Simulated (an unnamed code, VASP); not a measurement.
MoSeS in VASP and in the unnamed code

Contents of INCAR:

```
PREC = Accurate
ENCUT = 400
EDIFF = 1E-6
ISMEAR = 0
SIGMA = 0.04
LREAL = F
LASPH = T
NELM = 120
ALGO = Normal
ISIF = 2
LWAVE = F
LCHARG = T
LDIPOL = T
IDIPOL = 3
DIPOL = 0.5 0.5 0.675
GGA = PS
IVDW = 12
LELF = T
LVHAR = T
LVACPOTAV = T
NBANDS = 20
GGA_COMPAT = F
NELMDL = -8
```

Contents of KPOINTS:

```
Automatic mesh
0
Gamma
  12 12 1
```

The input POSCAR:

```
MoSeS
1.0
    3.1756135791      0.0000000000      0.0000000000
   -1.5878067895      2.7501620321      0.0000000000
    0.0000000000      0.0000000000     27.6447234330
S Mo Se
1 1 1
Direct
    0.3333333333      0.6666666667      0.6168736528
    1.0000000000      0.0000000000      0.6735377448
    0.3333333333      0.6666666667      0.7351891465
```

Input for the unnamed code:

```yaml
crystal:
  lattice:
    - [3.1756135791, 0.0, 0.0]
    - [-1.5878067895, 2.7501620321, 0.0]
    - [0.0, 0.0, 27.644723433]
  atoms:
    - { symbol: S, position: [0.3333333333, 0.6666666667, 0.6168736528] }
    - { symbol: Mo, position: [1.0, 0.0, 0.6735377448] }
    - { symbol: Se, position: [0.3333333333, 0.6666666667, 0.7351891465] }
basis:
  ecutwfc: 420
kpoints:
  mp_grid: { grid: [12, 12, 1] }
hamiltonian:
  xc: pbesol
  dispersion: d3bj
  pseudopotentials: { kind: paw, paw: { folder: soft_1 } }
scf:
  occupations: { method: gaussian, width: 0.04 }
  n_extra_bands: 7
  max_iter: 160
output:
  forces: true
  eigenvalues: true
  write_density: true
  write_potential: true
  elf: true
  volumetric_format: npy
efield:
  axis: 3
  dipole_correction: true
```

Alike in both runs: task single point; functional PBEsol; dispersion D3(BJ); k mesh 12 × 12 × 1; occupations gaussian, width 0.04 eV; no spin polarisation.

```csv
,VASP,unnamed code
version,VASP 6.6.1,unnamed code
potentials or method,"VASP PAW PBE potentials, release 64 (S, Mo_sv, Se)","scalar-relativistic, plane waves, PAW"
plane-wave cutoff (eV),400,420
valence electrons in the cell,26,36
```

```tsv
	VASP	unnamed code	unnamed code less VASP
gap on the k mesh at the Fermi level (eV)	1.67	1.66	-0.003
least direct gap on the mesh (eV)	1.82	1.82	-0.002
rms of the force components (eV/Å)	0.271	0.264	-0.0077
```

VASP's potentials were made for PBE, not for PBEsol, and the unnamed code warns of the same on its side. Atom by atom the forces differ by 0.023 eV/Å (rms over components). VASP's potentials hold 26 valence electrons a cell and the unnamed code's 36, so a difference there can come from the potentials and not from the codes.

Cost of the runs:

|  | VASP | unnamed code |
| --- | --- | --- |
| wall time | not given | 5.2 s |
| run on | 1 core | 2 threads |
| processor | Intel Xeon 8259CL | Intel Xeon Platinum 8559C (Emerald Rapids) |
| launch command | `mpirun -np 1 vasp_std > vasp.out` | `dft run input.yaml --threads 2 --pin off --max-ram 5120MiB --backend cpu --events-out ev --progress --plain --runs-dir out` |

Each run was timed once on a host shared with other jobs, which can slow it. A time includes anything else that the run computed. The unnamed code was a development build.
